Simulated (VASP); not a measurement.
Here is a VASP 6.6.1 calculation.

File INCAR:

```
ALGO = Normal
DIPOL = 0.5 0.5 0.357
EDIFF = 1E-6
ENCUT = 400
GGA = PE
GGA_COMPAT = False
IDIPOL = 3
ISIF = 2
ISMEAR = 0
IVDW = 12
LASPH = True
LCHARG = False
LDIPOL = True
LREAL = False
LWAVE = False
NBANDS = 26
NELM = 120
NELMDL = -8
PREC = Accurate
SIGMA = 0.05
```

The input KPOINTS:

```
k-points
0
Gamma
  9 9 1
```

POSCAR

```
ZnSe
1.0
    4.0653987219      0.0000000000      0.0000000000
   -2.0326993610      3.5207385697      0.0000000000
    0.0000000000      0.0000000000     18.0124953652
Zn Se
2 2
Direct
    0.3333333333      0.6666666667      0.2640526804
    0.0000000000      1.0000000000      0.4642607921
    0.6666666667      0.3333333333      0.2498265737
    0.3333333333      0.6666666667      0.4500346853
```

Potentials or basis: VASP PAW PBE potentials, release 64 (Zn, Se).

Launch:

```console
$ cat potpaw_PBE.64/Zn/POTCAR potpaw_PBE.64/Se/POTCAR > POTCAR
$ mpirun -np 1 vasp_std > vasp.out
```

Problem. Predict the dispersion energy per atom.

Solution. -0.202 eV.

Problem. What does it give for the largest force?

Solution. 0.214 eV/Å.

Problem. Predict the band gap on the k mesh.

Solution. 0.99 eV, direct.

Forces in eV/Å, atoms in the order of the input:
```
Zn   0.000  0.000  0.214
Zn   0.000  0.000 -0.069
Se   0.000  0.000 -0.068
Se   0.000  0.000 -0.077
```

Run time: the PBE+D3(BJ) single point behind this (4 atoms in its input) needed 63 s of wall time on one MPI rank of Intel Xeon 6975P-C (Granite Rapids). The host was shared with other jobs, which can slow a run.
